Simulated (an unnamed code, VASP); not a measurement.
Two plane-wave programs on ZnCu2

Contents of INCAR:

```
PREC = Accurate
ENCUT = 520
EDIFF = 1E-7
ISMEAR = 1
SIGMA = 0.1
LREAL = F
LASPH = T
NELM = 100
ALGO = Normal
ISIF = 2
LWAVE = F
LCHARG = F
GGA = CA
NBANDS = 24
```

KPOINTS

```
Automatic mesh
0
Gamma
  9 8 3
```

The input POSCAR:

```
ZnCu2
1.0
    2.6320600000     -0.0193700000      0.0619800000
   -1.3328100000      2.3097100000     -0.0212900000
    0.1509500000      0.0272700000      6.5212800000
Zn Cu
1 2
Direct
    0.9553100000      0.9979800000      0.0302200000
    0.3675951614      0.7277178668      0.6759413862
    0.6582300000      0.3259900000      0.3368000000
```

Input for the unnamed code:

```yaml
crystal:
  lattice:
    - [2.63206, -0.01937, 0.06198]
    - [-1.33281, 2.30971, -0.02129]
    - [0.15095, 0.02727, 6.52128]
  atoms:
    - { symbol: Zn, position: [0.95531, 0.99798, 0.03022] }
    - { symbol: Cu, position: [0.3675951614072689, 0.7277178668210629, 0.6759413861819455] }
    - { symbol: Cu, position: [0.65823, 0.32599, 0.3368] }
basis:
  ecutwfc: 540.0
  xc_grid: 2
kpoints:
  mp_grid:
    grid: [9, 8, 3]
hamiltonian:
  xc: lda
scf:
  convergence:
    dr2_threshold: 1.0e-09
  occupations:
    method: cold
  eigensolver:
    kind: davidson
    full_accuracy: true
output:
  forces: true
  stress: true
```

Alike in both runs: task single point; functional LDA; k mesh 9 × 8 × 3; no spin polarisation.

```csv
,VASP,unnamed code
version,VASP 6.6.1,unnamed code
potentials or method,"VASP PAW LDA potentials, release 64 (Zn, Cu), cutoff 520 eV","plane waves, PAW"
occupations,"methfessel-paxton of order 1, width 0.1 eV",cold
valence electrons in the cell,34,50
```

```tsv
	VASP	unnamed code	unnamed code less VASP
pressure (GPa)	-13.2	-14.0	-0.77
traceless stress, the component that is largest in VASP (GPa)	-1.58	-1.65	-0.068
rms of the force components (eV/Å)	0.397	0.386	-0.0109
```

LDA's correlation is that of Perdew and Zunger in VASP and of Perdew and Wang (1992) in the unnamed code. Atom by atom the forces differ by 0.011 eV/Å (rms over components). VASP's potentials hold 34 valence electrons a cell and the unnamed code's 50, so a difference there can come from the potentials and not from the codes. The unnamed code's warnings: stress scf threshold loose.

Time and hardware:

- unnamed code: 22 s of wall time on 1 thread of an Intel Xeon 6975P-C (Granite Rapids).

Each run was timed once on a shared host, so it is rough. A time includes anything else that the run computed. The unnamed code was a development build.
